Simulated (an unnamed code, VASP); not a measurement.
# Bi2Te3: VASP beside the unnamed code

```
Bi Te
1.0
     2.20850    1.27508   10.24507
    -2.20850    1.27508   10.24507
     0.00000   -2.55016   10.24507
Bi Te
2 3
Direct
  0.81200 0.81200 0.81200
  0.40200 0.40200 0.40200
  0.61100 0.61100 0.61100
  0.20000 0.20000 0.20000
  0.00000 0.00000 0.00000
```

Change from the starting cell: zz strain of +3 %.

Alike in both runs: task single point; functional LDA; k mesh 8 × 8 × 8; occupations fermi-dirac, width 0.08 eV; no spin polarisation.

|  | VASP | unnamed code |
| --- | --- | --- |
| version | VASP 6.6.1 | unnamed code |
| potentials or method | VASP PAW LDA potentials, release 64 (Bi_d, Te), cutoff 520 eV | all-electron LAPW, scalar-relativistic |

```csv
,VASP,unnamed code,unnamed code less VASP
pressure (GPa),-3.1,-3.2,-0.04
"traceless stress, the component that is largest in VASP (GPa)",-1.22,-1.22,+0.002
rms of the force components (eV/Å),0.395,0.387,-0.0076
```

LDA's correlation is that of Perdew and Zunger in VASP and of Perdew and Wang (1992) in the unnamed code. Atom by atom the forces differ by 0.010 eV/Å (rms over components). The unnamed code ran all-electron here, and VASP with PAW potentials.

Neither program's run includes spin-orbit coupling.

Run times:

- unnamed code: 80 s of wall time on 2 threads of an Intel Xeon 6975P-C (Granite Rapids), started by `dft run input.yaml --threads 2 --pin off --max-ram 8192MiB --backend cpu --events-out ev --progress --plain --runs-dir out`.

Each run was timed once on a shared host, so it is rough. A run may also have computed things that aren't shown. The unnamed code was a development build. These times show the scale of the cost.
